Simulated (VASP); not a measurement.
# Si2W (I4/mmm) in VASP: notebook, part 2 of 2

VASP 6.6.1.

### Step 3. Single point, PBE

The input, INCAR:

```
SYSTEM = Si2W
PREC = Accurate
ENCUT = 520
EDIFF = 1E-6
ISMEAR = 0
SIGMA = 0.15
LREAL = .False.
LASPH = .True.
NELM = 80
ALGO = Normal
ISIF = 2
LWAVE = .False.
LCHARG = .True.
GGA = PE
LELF = .True.
LVHAR = .True.
NBANDS = 18
```

The input, KPOINTS:

```
regular mesh
0
Gamma
  18 18 18
  0 0 0
```

The input, POSCAR:

```
Si2W
1.0
   -1.5919705135      1.5919705135      4.0464706513
    1.5919705135     -1.5919705135      4.0464706513
    1.5919705135      1.5919705135     -4.0464706513
Si W
2 1
Direct
    0.3133835313      0.3133835313      0.0000000000
    0.6866164687      0.6866164687      0.0000000000
    0.0000000000      0.0000000000      0.0000000000
```

Potentials or basis: VASP PAW PBE potentials, release 64 (Si, W_sv).

The run is started by

```console
> cat potpaw_PBE.64/Si/POTCAR potpaw_PBE.64/W_sv/POTCAR > POTCAR
> mpirun -np 1 vasp_std > vasp.out
```

OUTCAR:

```text
SYSTEM = Si2W
   PREC = Accurate
   ENCUT = 520
   EDIFF = 1E-6
   ISMEAR = 0
   LREAL = .False.
   LASPH = .True.
   NELM = 80
   ISIF = 2
   GGA = PE

 ion  position               nearest neighbor table
   1  0.313  0.313  0.000-   2 2.47   2 2.47   2 2.47   2 2.47   3 2.54   3 2.71   3 2.71   3 2.71
                             3 2.71   2 3.02
   2  0.687  0.687  0.000-   1 2.47   1 2.47   1 2.47   1 2.47   3 2.54   3 2.71   3 2.71   3 2.71
                             3 2.71   1 3.02
   3  0.000  0.000  0.000-   1 2.54   2 2.54   2 2.71   1 2.71   2 2.71   2 2.71   2 2.71   1 2.71
                             1 2.71   1 2.71

  LATTYP: Found a body centered tetragonal cell.
 ALAT       =     3.1839410270
 C/A-ratio  =     2.5418000001

  Lattice vectors:

 A1 = (  -1.5919705135,   1.5919705135,   4.0464706513)
 A2 = (   1.5919705135,  -1.5919705135,   4.0464706513)
 A3 = (   1.5919705135,   1.5919705135,  -4.0464706513)

Analysis of symmetry for initial positions (statically):
=====================================================================
 Subroutine PRICEL returns:
 Original cell was already a primitive cell.

 Routine SETGRP: Setting up the symmetry group for a
 body centered tetragonal supercell.

 Subroutine GETGRP returns: Found 16 space group operations
 (whereof 16 operations were pure point group operations)
 out of a pool of 16 trial point group operations.

The static configuration has the point symmetry D_4h.

Analysis of symmetry for dynamics (positions and initial velocities):
=====================================================================
 Subroutine PRICEL returns:
 Original cell was already a primitive cell.

 Routine SETGRP: Setting up the symmetry group for a
 body centered tetragonal supercell.

 Subroutine GETGRP returns: Found 16 space group operations
 (whereof 16 operations were pure point group operations)
 out of a pool of 16 trial point group operations.

The dynamic configuration has the point symmetry D_4h.

 Subroutine INISYM returns: Found 16 space group operations
 (whereof 16 operations are pure point group operations),
 and found     1 'primitive' translations

----------------------------------------------------------------------------------------

                                     Primitive cell

  volume of cell :      41.0210

  direct lattice vectors                    reciprocal lattice vectors
    -1.591970513  1.591970513  4.046470651     0.000000000  0.314076169  0.123564470
     1.591970513 -1.591970513  4.046470651     0.314076169  0.000000000  0.123564470
     1.591970513  1.591970513 -4.046470651     0.314076169  0.314076169  0.000000000

  length of vectors
     4.630622524  4.630622524  4.630622524     0.337508545  0.337508545  0.444170778

  position of ions in fractional coordinates (direct lattice)
     0.313383531  0.313383531  0.000000000
     0.686616469  0.686616469  0.000000000
     0.000000000  0.000000000  0.000000000

  ion indices of the primitive-cell ions
   primitive index   ion index
                 1           1
                 2           2
                 3           3

----------------------------------------------------------------------------------------

 KPOINTS: regular mesh

Automatic generation of k-mesh.
 Grid dimensions read from file:
 generate k-points for:   18   18   18

 Generating k-lattice:

  Cartesian coordinates                     Fractional coordinates (reciprocal lattice)
     0.000000000  0.017448676  0.006864693     0.055555556  0.000000000 -0.000000000
     0.017448676  0.000000000  0.006864693     0.000000000  0.055555556 -0.000000000
     0.017448676  0.017448676  0.000000000     0.000000000  0.000000000  0.055555556

  Length of vectors
     0.018750475  0.018750475  0.024676154

  Shift w.r.t. Gamma in fractional coordinates (k-lattice)
     0.000000000  0.000000000  0.000000000

 Subroutine IBZKPT returns following result:
 ===========================================

 Found    480 irreducible k-points:

 Following reciprocal coordinates:
            Coordinates               Weight
  0.000000  0.000000  0.000000      1.000000
  0.055556 -0.000000  0.000000      8.000000
  0.111111 -0.000000  0.000000      8.000000
  0.166667  0.000000  0.000000      8.000000
  0.222222 -0.000000  0.000000      8.000000
  0.277778  0.000000  0.000000      8.000000
[... 16 lines left out ...]
 -0.277778  0.055556  0.000000     16.000000
 -0.222222  0.055556  0.000000     16.000000
 [... further k-points ...]
   k-points           NKPTS =    480   k-points in BZ     NKDIM =    480   number of bands    NBANDS=     18
   number of dos      NEDOS =    301   number of ions     NIONS =      3
   total plane-waves  NPLWV =  46656
   dimension x,y,z NGX =    36 NGY =   36 NGZ =   36
   dimension x,y,z NGXF=    72 NGYF=   72 NGZF=   72
   ions per type =               2   1
   NGX,Y,Z   is equivalent  to a cutoff of  12.92, 12.92, 12.92 a.u.
   NGXF,Y,Z  is equivalent  to a cutoff of  25.85, 25.85, 25.85 a.u.
 SYSTEM =  Si2W
   PREC   = accura    normal or accurate (medium, high low for compatibility)
   ISTART =      0    job   : 0-new  1-cont  2-samecut
   ICHARG =      2    charge: 1-file 2-atom 10-const
   ISPIN  =      1    spin polarized calculation?
   LNONCOLLINEAR =      F non collinear calculations
   LSORBIT =      F    spin-orbit coupling
   LASPH  =      T    aspherical Exc in radial PAW
   ENCUT  =  520.0 eV  38.22 Ry    6.18 a.u.   8.61  8.61  8.61*2*pi/ulx,y,z
   NELM   =     80;   NELMIN=  2; NELMDL= -5     # of ELM steps
   EDIFF  = 0.1E-05   stopping-criterion for ELM
   LREAL  =      F    real-space projection
   EDIFFG = 0.1E-04   stopping-criterion for IOM
   NSW    =      0    number of steps for IOM
   IBRION =     -1    ionic relax: 0-MD 1-quasi-New 2-CG
   NFREE  =      0    steps in history (QN), initial steepest desc. (CG)
   ISIF   =      2    stress and relaxation
   ISYM   =      2    0-nonsym 1-usesym 2-fastsym
   POTIM  = 0.5000    time-step for ionic-motion
   TEBEG  =    0.0;   TEEND  =   0.0 temperature during run
   PSTRESS=    0.0 pullay stress
   NELECT =      22.0000    total number of electrons
   NUPDOWN=      -1.0000    fix difference up-down
   EMIN   =  10.00;   EMAX   =-10.00  energy-range for DOS
   EFERMI =   0.00;   METHOD = LEGACY
   ISMEAR =     0;   SIGMA  =   0.15  broadening in eV -4-tet -1-fermi 0-gaus
   EFERMI_NEDOS =   21; number of points for ismear=-14 and -15
   IALGO  =     38    algorithm
   IMIX   =      4    mixing-type and parameters
     AMIX     =   0.40;   BMIX     =  1.00
     AMIX_MAG =   1.60;   BMIX_MAG =  1.00
  volume/ion in A,a.u.               =      13.67        92.27
  Fermi-wavevector in a.u.,A,eV,Ry     =   1.330088  2.513501 24.070517  1.769133
  Thomas-Fermi vector in A             =   2.459201
   LORBIT       =      0    0 simple, 1 ext, 2 COOP (PROOUT), +10 PAW based schemes
   GGA     = PE    functional components
   LHFCALC =     F    Hartree Fock is set to
   AEXX    =    0.0000 exact exchange contribution
   IVDW    =     0    specifies the selected vdW correction
   LEPSILON=     F    determine dielectric tensor
   LRPA    =     F    only Hartree local field effects (RPA)
 non-spin polarized calculation
 Gauss-broadening in eV      SIGMA  =   0.15
  energy-cutoff  :      520.00
  volume of cell :       41.02
 maximum number of plane-waves:      1136
   NGX = 17   NGY = 17   NGZ = 17

 number of electron      22.0000000 magnetization

 Free energy of the ion-electron system (eV)
  ---------------------------------------------------
  ext. energy  EPLUGINS =         0.00000000
  ---------------------------------------------------
  free energy    TOTEN  =       -24.30170774 eV

  energy without entropy =      -24.29239701  energy(sigma->0) =      -24.29705238

 E-fermi :  11.7646     XC(G=0): -12.4643

 val. band max:       11.7615523022   @ k =   0.3333   0.2222   0.1111
 cond. band min:      11.7666617564   @ k =   0.3333   0.2778   0.1111
 fundamental gap:      0.0051094542
 Fermi energy:        11.7645924018

 k-point     1 :       0.0000    0.0000    0.0000
  band No.  band energies     occupation
      1     -62.2142      2.00000
      2     -26.5546      2.00000
      3     -26.3454      2.00000
      4     -26.3454      2.00000
      5      -2.5292      2.00000
      6       5.5273      2.00000
[... 481 lines left out ...]
      5      -1.6548      2.00000
      6       5.2968      2.00000
[... 10 lines left out ...]
     17      18.6171      0.00000
     18      19.3132      0.00000

 [... further k-points ...]

------------------------ aborting loop because EDIFF is reached ----------------------------------------

  FORCE on cell =-STRESS in cart. coord.  units (eV):
  Direction    XX          YY          ZZ          XY          YZ          ZX
  --------------------------------------------------------------------------------------
  -------------------------------------------------------------------------------------
  Total        1.1298533      1.1298533     -1.8286086      0.0000000      0.0000000      0.0000000
  in kB       44.1292172     44.1292172    -71.4208344      0.0000000      0.0000000      0.0000000
  external PRESSURE =       5.6125333 kB  Pullay stress =       0.0000000 kB

 VOLUME and BASIS-vectors are now :
 -----------------------------------------------------------------------------
  energy-cutoff  :      520.00
  volume of cell :       41.02
      direct lattice vectors                 reciprocal lattice vectors
    -1.591970513  1.591970513  4.046470651     0.000000000  0.314076169  0.123564470
     1.591970513 -1.591970513  4.046470651     0.314076169  0.000000000  0.123564470
     1.591970513  1.591970513 -4.046470651     0.314076169  0.314076169  0.000000000

 POSITION                                       TOTAL-FORCE (eV/Angst)
 -----------------------------------------------------------------------------------
      0.00000      0.00000      2.53619         0.000000      0.000000      2.577921
      0.00000      0.00000      5.55675         0.000000      0.000000     -2.577921
      0.00000      0.00000      0.00000        -0.000000     -0.000000      0.000000
 -----------------------------------------------------------------------------------
    total drift:                                0.000000      0.000000     -0.000000

  FREE ENERGIE OF THE ION-ELECTRON SYSTEM (eV)
  ---------------------------------------------------
  free  energy   TOTEN  =       -24.3017077441 eV

  energy  without entropy=      -24.2923970134  energy(sigma->0) =      -24.29705238
```

stdout:

```text
POSCAR found type information on POSCAR SiW
 POSCAR found :  2 types and       3 ions
 scaLAPACK will be used
 LDA part: xc-table for (Slater+PW92), standard interpolation
 POSCAR, INCAR and KPOINTS ok, starting setup
 FFT: planning ... GRIDC
 FFT: planning ... GRID_SOFT
 FFT: planning ... GRID
 WAVECAR not read
 entering main loop
```

Run time: 5.7 min. Hardware: 1 thread of Intel Xeon Platinum 8259CL at 2.50GHz (Skylake/Cascade Lake), shared host; peak memory 0.46 GiB.

Results:

```yaml
Free_energy: -24.3017 eV
Pressure: 0.6 GPa
Largest_force: 2.578 eV/Å
Band_gap_on_the_k_mesh: zero (bands 11 and 12 overlap by 2.03 eV)
```

Forces in eV/Å, atoms in the order of the input:
```
Si   0.000  0.000  2.578
Si   0.000  0.000 -2.578
W    0.000  0.000  0.000
```

Caveat: the stress differs along the axes, from -7 to 4 GPa; spin-orbit coupling is left out, which moves the levels of the heavy elements; forces of over 1 eV/Å act on the atoms, so gaps and moduli don't describe the material at rest.

The gap in the log of VASP goes by the Fermi energy; the results here count the filled bands.